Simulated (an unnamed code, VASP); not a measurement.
# BaS: VASP beside the unnamed code

```
Ba S
1.0
     3.96564    0.00000    0.00000
     0.00000    3.83376    0.00000
     0.00000    0.00000    3.83376
Ba S
1 1
Direct
  0.00000 0.00000 0.00000
  0.50000 0.50000 0.50000
```

Change from the starting cell: uniaxial_x strain +3.4%.

Alike in both runs: task single point; functional HSE06; k mesh 4 × 4 × 4; no spin polarisation.

|  | VASP | unnamed code |
| --- | --- | --- |
| version | VASP 6.6.1 | unnamed code |
| potentials or method | VASP PAW PBE potentials, release 64 (Ba_sv, S) | plane waves, PAW |
| plane-wave cutoff (eV) | 520 | 420 |
| occupations | gaussian, width 0.01 eV | fixed |
| valence electrons in the cell | 16 | 16 |

```tsv
	VASP	unnamed code	unnamed code less VASP
gap on the k mesh at the Fermi level (eV)	2.27	2.37	+0.104
pressure (GPa)	-1.1	-1.8	-0.71
traceless stress, the component that is largest in VASP (GPa)	-2.61	-2.59	+0.018
```

The unnamed code's warnings: stress exchange threshold loose, stress scf threshold loose.

Spin-orbit coupling is off throughout.

Run times:

|  | VASP | unnamed code |
| --- | --- | --- |
| wall time | not given | 51 s |
| run on | 1 core | 4 threads |
| processor | Intel Xeon 6975P-C (Granite Rapids) | not recorded |
| launch command | `mpirun -np 1 vasp_std > vasp.out` | `dft run input.yaml --threads 4 --pin off --max-ram 3686MiB --backend cpu --events-out ev --progress --plain --runs-dir out` |

Each time is that of a single run on a shared host, so it is rough. A run may also have computed things that aren't shown. The unnamed code was a development build. These times show the scale of the cost.
